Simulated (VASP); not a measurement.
# Al8P9 (a cell with a defect) in VASP: notebook

Al8P9 (a cell with a defect) is run at these levels: PBEsol, revPBE; tasks: single point.

Everything below comes from runs of VASP 6.6.1. Logs are shortened: lines on timing, memory, paths and dates and some standing lists are left out, and cuts for length are marked.

### 1 The cell of the first run

The cell holds a defect, 17 atoms: a = 7.723 Å, b = 6.689 Å, c = 6.338 Å, α = 90.00°, β = 90.00°, γ = 90.00°.

### 2 Single point, PBEsol

Input file INCAR:

```
SYSTEM = Al8P9
PREC = Accurate
ENCUT = 400
EDIFF = 1E-6
ISMEAR = -1
SIGMA = 0.05
LREAL = .False.
LASPH = .True.
NELM = 120
ALGO = Normal
ISIF = 2
LWAVE = .False.
LCHARG = .False.
GGA = PS
NELECT = 68.0
NBANDS = 48
GGA_COMPAT = .False.
```

Input file KPOINTS:

```
Automatic mesh
0
Gamma
  2 2 2
  0.5 0.5 0.5
```

Input file POSCAR:

```
Al8P9
1.0
    7.7233360000      0.0000000000      0.0000000000
    0.0000000000      6.6886060000      0.0000000000
    0.0000000000      0.0000000000      6.3379900000
Al P
8 9
Direct
    0.9952710000      0.3533650000      0.9841620000
    0.4886270000      0.3416690000      0.9923760000
    0.2481180000      0.8310670000      0.9893210000
    0.7540060000      0.8577070000      0.9900150000
    0.2469360000      0.1755530000      0.4917820000
    0.0117400000      0.6770420000      0.4929350000
    0.7549240000      0.1695890000      0.4923410000
    0.4933940000      0.6676090000      0.5064200000
    0.9933700000      0.3172040000      0.3775780000
    0.5115110000      0.3243150000      0.3711510000
    0.2479660000      0.8532810000      0.3794430000
    0.7479480000      0.8341250000      0.3863640000
    0.2516670000      0.1550870000      0.8673580000
    0.9959570000      0.6918320000      0.8886680000
    0.7530850000      0.1658830000      0.8731520000
    0.4948700000      0.6788870000      0.8770500000
    0.8116920000      0.4577810000      0.1793330000
```

Potentials or basis: VASP PAW PBE potentials, release 64 (Al, P).

The run is started by

```sh
$ cat potpaw_PBE.64/Al/POTCAR potpaw_PBE.64/P/POTCAR > POTCAR
$ mpirun -np 1 vasp_std > vasp.out
```

OUTCAR:

```text
SYSTEM = Al8P9
   PREC = Accurate
   ENCUT = 400
   EDIFF = 1E-6
   ISMEAR = -1
   LREAL = .False.
   LASPH = .True.
   NELM = 120
   ISIF = 2
   GGA = PS
   NELECT = 68.0

 ion  position               nearest neighbor table
   1  0.995  0.353  0.984-  17 2.01  14 2.34  15 2.36  13 2.50   9 2.51
   2  0.489  0.342  0.992-  13 2.35  16 2.37  10 2.41  15 2.47  17 2.87
   3  0.248  0.831  0.989-  14 2.25  16 2.27  13 2.30  11 2.48
   4  0.754  0.858  0.990-  15 2.19  14 2.27  16 2.44  12 2.52  17 2.97
   5  0.247  0.176  0.492-  11 2.27   9 2.29  13 2.38  10 2.40
   6  0.012  0.677  0.493-  11 2.29  12 2.39  14 2.51   9 2.52  17 2.91
   7  0.755  0.170  0.492-   9 2.21  10 2.28  12 2.34  15 2.41  17 2.80
   8  0.493  0.668  0.506-  16 2.35  12 2.38  11 2.40  10 2.45
   9  0.993  0.317  0.378-  17 2.11   7 2.21   5 2.29   1 2.51   6 2.52
  10  0.512  0.324  0.371-   7 2.28   5 2.40   2 2.41   8 2.45  17 2.77
  11  0.248  0.853  0.379-   5 2.27   6 2.29   8 2.40   3 2.48
  12  0.748  0.834  0.386-   7 2.34   8 2.38   6 2.39   4 2.52  17 2.88
  13  0.252  0.155  0.867-   3 2.30   2 2.35   5 2.38   1 2.50
  14  0.996  0.692  0.889-   3 2.25   4 2.27   1 2.34   6 2.51  17 2.81
  15  0.753  0.166  0.873-   4 2.19   1 2.36   7 2.41   2 2.47  17 2.79
  16  0.495  0.679  0.877-   3 2.27   8 2.35   2 2.37   4 2.44
  17  0.812  0.458  0.179-   1 2.01   9 2.11  10 2.77  15 2.79   7 2.80  14 2.81   2 2.87  12 2.88
                             6 2.91   4 2.97

  LATTYP: Found a simple orthorhombic cell.
 ALAT       =     6.3379900000
 B/A-ratio  =     1.0553197465
 C/A-ratio  =     1.2185781297

  Lattice vectors:

 A1 = (   0.0000000000,   0.0000000000,  -6.3379900000)
 A2 = (   0.0000000000,   6.6886060000,   0.0000000000)
 A3 = (   7.7233360000,   0.0000000000,   0.0000000000)

Analysis of symmetry for initial positions (statically):
=====================================================================
 Subroutine PRICEL returns:
 Original cell was already a primitive cell.

 Routine SETGRP: Setting up the symmetry group for a
 simple orthorhombic supercell.

 Subroutine GETGRP returns: Found  1 space group operations
 (whereof  1 operations were pure point group operations)
 out of a pool of  8 trial point group operations.

The static configuration has the point symmetry C_1 .

Analysis of symmetry for dynamics (positions and initial velocities):
=====================================================================
 Subroutine PRICEL returns:
 Original cell was already a primitive cell.

 Routine SETGRP: Setting up the symmetry group for a
 simple orthorhombic supercell.

 Subroutine GETGRP returns: Found  1 space group operations
 (whereof  1 operations were pure point group operations)
 out of a pool of  8 trial point group operations.

The dynamic configuration has the point symmetry C_1 .

 Subroutine INISYM returns: Found  1 space group operations
 (whereof  1 operations are pure point group operations),
 and found     1 'primitive' translations

----------------------------------------------------------------------------------------

                                     Primitive cell

  volume of cell :     327.4101

  direct lattice vectors                    reciprocal lattice vectors
     7.723336000  0.000000000  0.000000000     0.129477728  0.000000000  0.000000000
     0.000000000  6.688606000  0.000000000     0.000000000  0.149507984  0.000000000
     0.000000000  0.000000000  6.337990000     0.000000000  0.000000000  0.157778728

  length of vectors
     7.723336000  6.688606000  6.337990000     0.129477728  0.149507984  0.157778728

  position of ions in fractional coordinates (direct lattice)
     0.995271000  0.353365000  0.984162000
     0.488627000  0.341669000  0.992376000
     0.248118000  0.831067000  0.989321000
     0.754006000  0.857707000  0.990015000
     0.246936000  0.175553000  0.491782000
     0.011740000  0.677042000  0.492935000
[... 9 lines left out ...]
     0.494870000  0.678887000  0.877050000
     0.811692000  0.457781000  0.179333000

  ion indices of the primitive-cell ions
   primitive index   ion index
                 1           1
                 2           2
                 3           3
                 4           4
                 5           5
                 6           6
[... 9 lines left out ...]
                16          16
                17          17

----------------------------------------------------------------------------------------

 KPOINTS: Automatic mesh

Automatic generation of k-mesh.
 Grid dimensions read from file:
 generate k-points for:    2    2    2

 Generating k-lattice:

  Cartesian coordinates                     Fractional coordinates (reciprocal lattice)
     0.064738864  0.000000000  0.000000000     0.500000000  0.000000000  0.000000000
     0.000000000  0.074753992  0.000000000     0.000000000  0.500000000  0.000000000
     0.000000000  0.000000000  0.078889364     0.000000000  0.000000000  0.500000000

  Length of vectors
     0.064738864  0.074753992  0.078889364

  Shift w.r.t. Gamma in fractional coordinates (k-lattice)
     0.500000000  0.500000000  0.500000000

 Subroutine IBZKPT returns following result:
 ===========================================

 Found      4 irreducible k-points:

 Following reciprocal coordinates:
            Coordinates               Weight
  0.250000  0.250000  0.250000      2.000000
 -0.250000 -0.250000  0.250000      2.000000
 -0.250000  0.250000 -0.250000      2.000000
  0.250000 -0.250000 -0.250000      2.000000
   k-points           NKPTS =      4   k-points in BZ     NKDIM =      4   number of bands    NBANDS=     48
   number of dos      NEDOS =    301   number of ions     NIONS =     17
   total plane-waves  NPLWV = 100800
   dimension x,y,z NGX =    50 NGY =   48 NGZ =   42
   dimension x,y,z NGXF=   100 NGYF=   96 NGZF=   84
   ions per type =               8   9
   NGX,Y,Z   is equivalent  to a cutoff of  10.76, 11.93, 11.02 a.u.
   NGXF,Y,Z  is equivalent  to a cutoff of  21.53, 23.86, 22.03 a.u.
 SYSTEM =  Al8P9
   PREC   = accura    normal or accurate (medium, high low for compatibility)
   ISTART =      0    job   : 0-new  1-cont  2-samecut
   ICHARG =      2    charge: 1-file 2-atom 10-const
   ISPIN  =      1    spin polarized calculation?
   LNONCOLLINEAR =      F non collinear calculations
   LSORBIT =      F    spin-orbit coupling
   LASPH  =      T    aspherical Exc in radial PAW
   ENCUT  =  400.0 eV  29.40 Ry    5.42 a.u.  12.59 10.91 10.34*2*pi/ulx,y,z
   NELM   =    120;   NELMIN=  2; NELMDL= -5     # of ELM steps
   EDIFF  = 0.1E-05   stopping-criterion for ELM
   LREAL  =      F    real-space projection
   EDIFFG = 0.1E-04   stopping-criterion for IOM
   NSW    =      0    number of steps for IOM
   IBRION =     -1    ionic relax: 0-MD 1-quasi-New 2-CG
   NFREE  =      0    steps in history (QN), initial steepest desc. (CG)
   ISIF   =      2    stress and relaxation
   ISYM   =      2    0-nonsym 1-usesym 2-fastsym
   POTIM  = 0.5000    time-step for ionic-motion
   TEBEG  =    0.0;   TEEND  =   0.0 temperature during run
   PSTRESS=    0.0 pullay stress
   NELECT =      68.0000    total number of electrons
   NUPDOWN=      -1.0000    fix difference up-down
   EMIN   =  10.00;   EMAX   =-10.00  energy-range for DOS
   EFERMI =   0.00;   METHOD = LEGACY
   ISMEAR =    -1;   SIGMA  =   0.05  broadening in eV -4-tet -1-fermi 0-gaus
   EFERMI_NEDOS =   21; number of points for ismear=-14 and -15
   IALGO  =     38    algorithm
   IMIX   =      4    mixing-type and parameters
     AMIX     =   0.40;   BMIX     =  1.00
     AMIX_MAG =   1.60;   BMIX_MAG =  1.00
  volume/ion in A,a.u.               =      19.26       129.97
  Fermi-wavevector in a.u.,A,eV,Ry     =   0.969498  1.832086 12.788486  0.939927
  Thomas-Fermi vector in A             =   2.099556
   LORBIT       =      0    0 simple, 1 ext, 2 COOP (PROOUT), +10 PAW based schemes
   GGA     = PS    functional components
   LHFCALC =     F    Hartree Fock is set to
   AEXX    =    0.0000 exact exchange contribution
   IVDW    =     0    specifies the selected vdW correction
   LEPSILON=     F    determine dielectric tensor
   LRPA    =     F    only Hartree local field effects (RPA)
 non-spin polarized calculation
  energy-cutoff  :      400.00
  volume of cell :      327.41
 maximum number of plane-waves:      5941
 NGX is ok and might be reduce to    50
   NGX = 25   NGY = 21   NGZ = 21

 number of electron      68.0000005 magnetization

 Free energy of the ion-electron system (eV)
  ---------------------------------------------------
  ext. energy  EPLUGINS =         0.00000000
  ---------------------------------------------------
  free energy    TOTEN  =       -94.18153655 eV

  energy without entropy =      -94.13536090  energy(sigma->0) =      -94.15844873

 E-fermi :   5.9283     XC(G=0):  -9.5454

 val. band max:        5.9228144913   @ k =  -0.2500  -0.2500   0.2500
 cond. band min:       6.1463103476   @ k =   0.2500   0.2500   0.2500
 fundamental gap:      0.2234958563
 Fermi energy:         5.9282933098

 k-point     1 :       0.2500    0.2500    0.2500
  band No.  band energies     occupation
      1      -8.3558      2.00000
      2      -5.8779      2.00000
      3      -5.4811      2.00000
      4      -5.2144      2.00000
      5      -4.8549      2.00000
      6      -4.6262      2.00000
[... 38 lines left out ...]
     45       9.1939      0.00000
     46       9.3436      0.00000

 k-point     2 :      -0.2500   -0.2500    0.2500
  band No.  band energies     occupation
      1      -8.3547      2.00000
      2      -5.9129      2.00000
      3      -5.5539      2.00000
      4      -5.0395      2.00000
      5      -4.8272      2.00000
      6      -4.6540      2.00000
[... 38 lines left out ...]
     45       9.0748      0.00000
     46       9.2709      0.00000

 k-point     3 :      -0.2500    0.2500   -0.2500
  band No.  band energies     occupation
      1      -8.3539      2.00000
      2      -5.9918      2.00000
      3      -5.4081      2.00000
      4      -5.0699      2.00000
      5      -4.8274      2.00000
      6      -4.5726      2.00000
[... 38 lines left out ...]
     45       9.1844      0.00000
     46       9.3392      0.00000

 k-point     4 :       0.2500   -0.2500   -0.2500
  band No.  band energies     occupation
      1      -8.3562      2.00000
      2      -5.8323      2.00000
      3      -5.5086      2.00000
      4      -5.3038      2.00000
      5      -4.7830      2.00000
      6      -4.5581      2.00000
[... 38 lines left out ...]
     45       9.2437      0.00000
     46       9.4494      0.00000
 [bands above 46 left out]

------------------------ aborting loop because EDIFF is reached ----------------------------------------

  FORCE on cell =-STRESS in cart. coord.  units (eV):
  Direction    XX          YY          ZZ          XY          YZ          ZX
  --------------------------------------------------------------------------------------
  -------------------------------------------------------------------------------------
  Total        5.5754572      2.1521998     -1.0176946     -0.2912119     -1.0327527     -5.4388510
  in kB       27.2834305     10.5317632     -4.9800759     -1.4250419     -5.0537624    -26.6149500
  external PRESSURE =      10.9450393 kB  Pullay stress =       0.0000000 kB

 VOLUME and BASIS-vectors are now :
 -----------------------------------------------------------------------------
  energy-cutoff  :      400.00
  volume of cell :      327.41
      direct lattice vectors                 reciprocal lattice vectors
     7.723336000  0.000000000  0.000000000     0.129477728  0.000000000  0.000000000
     0.000000000  6.688606000  0.000000000     0.000000000  0.149507984  0.000000000
     0.000000000  0.000000000  6.337990000     0.000000000  0.000000000  0.157778728

 POSITION                                       TOTAL-FORCE (eV/Angst)
 -----------------------------------------------------------------------------------
      7.68681      2.36352      6.23761         4.552108     -2.603453     -4.154025
      3.77383      2.28529      6.28967         0.370109     -0.314862     -0.070867
      1.91630      5.55868      6.27031         0.206120      0.437991      1.240435
      5.82344      5.73686      6.27471        -1.068639     -1.327833      1.337934
      1.90717      1.17420      3.11691         1.255509     -0.058204      0.726025
      0.09067      4.52847      3.12422        -0.722856      0.032564      0.927673
[... 9 lines left out ...]
      3.82205      4.54081      5.55873         0.954198     -0.465803      0.079635
      6.26897      3.06192      1.13661        -4.525625      2.549155      2.549582
 -----------------------------------------------------------------------------------
    total drift:                                0.000194     -0.000008      0.000219

  FREE ENERGIE OF THE ION-ELECTRON SYSTEM (eV)
  ---------------------------------------------------
  free  energy   TOTEN  =       -94.1815365536 eV

  energy  without entropy=      -94.1353609022  energy(sigma->0) =      -94.15844873
```

Wall time 1.9 min (1 thread of Intel Xeon (Emerald Rapids), shared host); peak memory 0.29 GiB.

Results:

* Free energy: -94.1815 eV
* Largest force: 6.690 eV/Å

Forces in eV/Å, atoms in the order of the input:
```
Al   4.552 -2.603 -4.154
Al   0.370 -0.315 -0.071
Al   0.206  0.438  1.240
Al  -1.069 -1.328  1.338
Al   1.256 -0.058  0.726
Al  -0.723  0.033  0.928
Al  -0.949 -1.135  1.491
Al   0.046 -0.017 -0.312
P    1.397  1.132  0.827
P   -1.333  0.940 -0.162
P    0.529 -1.175 -1.093
P    0.293 -0.494 -0.737
P   -0.757  1.379  0.009
P    0.392 -0.608 -1.774
P   -0.638  1.728 -0.886
P    0.954 -0.466  0.080
P   -4.526  2.549  2.550
```

Caveat: the k points lie up to 0.50 Å⁻¹ apart; the cell carries a net charge on a neutralising background, which shifts energy and pressure; the cell is charged against a uniform background, so pressure and absolute levels hang on convention; the PAW data sets were made with another functional, which shifts forces and pressure a little.

### 3 Single point, revPBE

Input file INCAR:

```
  PREC = Accurate
  ENCUT = 400
  EDIFF = 1E-6
  ISMEAR = -1
  SIGMA = 0.05
  LREAL = False
  LASPH = True
  NELM = 120
  ALGO = Normal
  ISIF = 2
  LWAVE = False
  LCHARG = False
  GGA = RE
  NBANDS = 48
  NELECT = 68.0
  GGA_COMPAT = False
```

KPOINTS is that of step 2.

POSCAR is that of step 2.

Potentials or basis: VASP PAW PBE potentials, release 64 (Al, P).

The run is started by

```sh
$ cat potpaw_PBE.64/Al/POTCAR potpaw_PBE.64/P/POTCAR > POTCAR
$ mpirun -np 1 vasp_std > vasp.out
```

Wall time 50 s (1 thread of Intel Xeon 8481C, shared host); peak memory 0.29 GiB.

It converged, with:

* Free energy: -84.2766 eV
* Largest force: 6.787 eV/Å

Forces on the atoms (eV/Å):
```
Al   4.613 -2.630 -4.227
Al   0.366 -0.322 -0.072
Al   0.210  0.444  1.260
Al  -1.093 -1.344  1.361
Al   1.296 -0.060  0.729
Al  -0.739  0.040  0.962
Al  -0.969 -1.158  1.523
Al   0.044 -0.022 -0.320
P    1.460  1.155  0.884
P   -1.447  0.955 -0.134
P    0.543 -1.226 -1.116
P    0.287 -0.462 -0.737
P   -0.771  1.447  0.016
P    0.454 -0.614 -1.866
P   -0.667  1.715 -0.936
P    0.949 -0.483  0.065
P   -4.538  2.563  2.607
```

Levels at points of the mesh, in eV from the Fermi level:
```
           k point  band 30  band 31  band 32  band 33  band 34  band 35  band 36  band 37  band 38  band 39
(0.25, 0.25, 0.25)    -1.96    -1.68    -1.54    -1.41    -0.36     0.22     1.10     1.53     2.04     2.26
```

Caveat: the k points lie up to 0.50 Å⁻¹ apart; the cell carries a net charge on a neutralising background, which shifts energy and pressure; the cell is charged against a uniform background, so pressure and absolute levels hang on convention; the PAW data sets were made with another functional, which shifts forces and pressure a little.
